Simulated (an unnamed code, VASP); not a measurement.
**One calculation of LuAlN2, two programs**

```
Al Lu N
1.0
     1.57002    0.90645    5.06199
    -1.57002    0.90645    5.06199
     0.00000   -1.81290    5.06199
Al Lu N
1 1 2
Direct
  0.00000 0.00000 0.00000
  0.50000 0.50000 0.50000
  0.25952 0.25952 0.25952
  0.74048 0.74048 0.74048
```

Alike in both runs: task single point; functional r2SCAN; k mesh 8 × 8 × 8; no spin polarisation.

```csv
,VASP,unnamed code
version,VASP 6.6.1,unnamed code
potentials or method,"VASP PAW PBE potentials, release 64 (Al, Lu, N)","plane waves, PAW"
plane-wave cutoff (eV),520,500
occupations,"gaussian, width 0.01 eV",fixed
valence electrons in the cell,38,38
```

The unnamed code gave:

| Item | Value |
| --- | --- |
| gap on the k mesh at the Fermi level (eV) | 1.04 |
| pressure (GPa) | 0.0 |
| rms of the force components (eV/Å) | 0.000 |

**Question.** Which values does VASP return?

**Answer.** gap on the k mesh at the Fermi level (eV): 1.05; pressure (GPa): 1.0; rms of the force components (eV/Å): 0.052.

VASP's potentials were made for PBE, not for r2SCAN. Atom by atom the forces differ by 0.052 eV/Å (rms over components).

Spin-orbit coupling is off throughout.

Run times:

- unnamed code: 4.2 s of wall time on 2 threads of an Arm Neoverse V2, started by `dft run input.yaml --threads 2 --pin off --max-ram 2764MiB --backend cpu --events-out ev --progress --plain --runs-dir out`.

Each run was timed once on a host shared with other jobs, which can slow it. A time includes anything else that the run computed. The unnamed code was a development build.
